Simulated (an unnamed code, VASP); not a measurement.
This is a calculation of SnO for VASP 6.6.1.

File INCAR:

```
ALGO = Normal
EDIFF = 1E-6
EDIFFG = -0.01
ENCUT = 600
GGA = PS
IBRION = 2
ISIF = 3
ISMEAR = -1
IVDW = 13
LASPH = True
LCHARG = False
LREAL = False
LWAVE = False
NELM = 100
NSW = 60
PREC = Accurate
SIGMA = 0.05
```

The input KPOINTS:

```
k-points
0
Gamma
  7 7 6
```

File POSCAR:

```
SnO
1.0
    3.8136952200      0.0000000000      0.0000000000
    0.0000000000      3.8136952200      0.0000000000
    0.0000000000      0.0000000000      4.8869133000
Sn O
2 2
Direct
    0.5000000000      0.0000000000      0.7646261400
    0.0000000000      0.5000000000      0.2353738600
    0.0000000000      0.0000000000      0.0000000000
    0.5000000000      0.5000000000      0.0000000000
```

Potentials or basis: VASP PAW PBE potentials, release 64 (Sn_d, O).

The run is started by

```sh
$ cat potpaw_PBE.64/Sn_d/POTCAR potpaw_PBE.64/O/POTCAR > POTCAR
$ mpirun -np 1 vasp_std > vasp.out
```

Task: Set up the same calculation for the unnamed code. Potentials there: unnamed-code PAW.

Result: As run (the cutoff follows the program's own potentials):

Contents of input.yaml:

```yaml
crystal:
  lattice:
    - [3.81369522, 0.0, 0.0]
    - [0.0, 3.81369522, 0.0]
    - [0.0, 0.0, 4.8869133]
  atoms:
    - { symbol: Sn, position: [0.5, 0.0, 0.76462614] }
    - { symbol: Sn, position: [0.0, 0.5, 0.23537386] }
    - { symbol: O, position: [0.0, 0.0, 0.0] }
    - { symbol: O, position: [0.5, 0.5, 0.0] }
hamiltonian:
  xc: pbesol
  pseudopotentials: { kind: paw }
  dispersion: d4
kpoints:
  mp_grid: { grid: [7, 7, 6] }
scf:
  occupations: { method: fermi_dirac, width: 0.05 }
output:
  forces: true
  stress: true
relax:
  f_tol: 0.01
  max_steps: 40
  cell: { stress_tol: 0.05 }
```

Potentials or basis: unnamed-code PAW.

Run with:

```bash
$ dft run input.yaml --threads 2 --pin off --max-ram 5632MiB --backend cpu --events-out ev --progress --plain --runs-dir out
```

Both were run:

|  | VASP | unnamed code | unnamed code less VASP |
| --- | --- | --- | --- |
| relaxed volume (Å³/atom) | 16.42 | 16.49 | +0.071 |
| relaxed length of the cell vector where the two differ most in proportion (Å) | 4.596 | 4.613 | +0.0168 |

VASP's potentials were made for PBE, not for PBEsol.

Noted on the unnamed code's run: the plane-wave basis is chosen anew once the cell has moved, so the energies of steps on either side of that aren't comparable.

Time and hardware:

|  | VASP | unnamed code |
| --- | --- | --- |
| wall time | not given | 12 s |
| run on | 1 core | 2 threads |
| processor | Intel Xeon 8259CL | Intel Xeon Platinum 8488C (Sapphire Rapids) |
| launch command | `mpirun -np 1 vasp_std > vasp.out` | `dft run input.yaml --threads 2 --pin off --max-ram 5632MiB --backend cpu --events-out ev --progress --plain --runs-dir out` |

Each run was timed once on a shared host, so it is rough. The unnamed code's time covers its whole relaxation, of 9 steps. The unnamed code was a development build. These times show the scale of the cost.
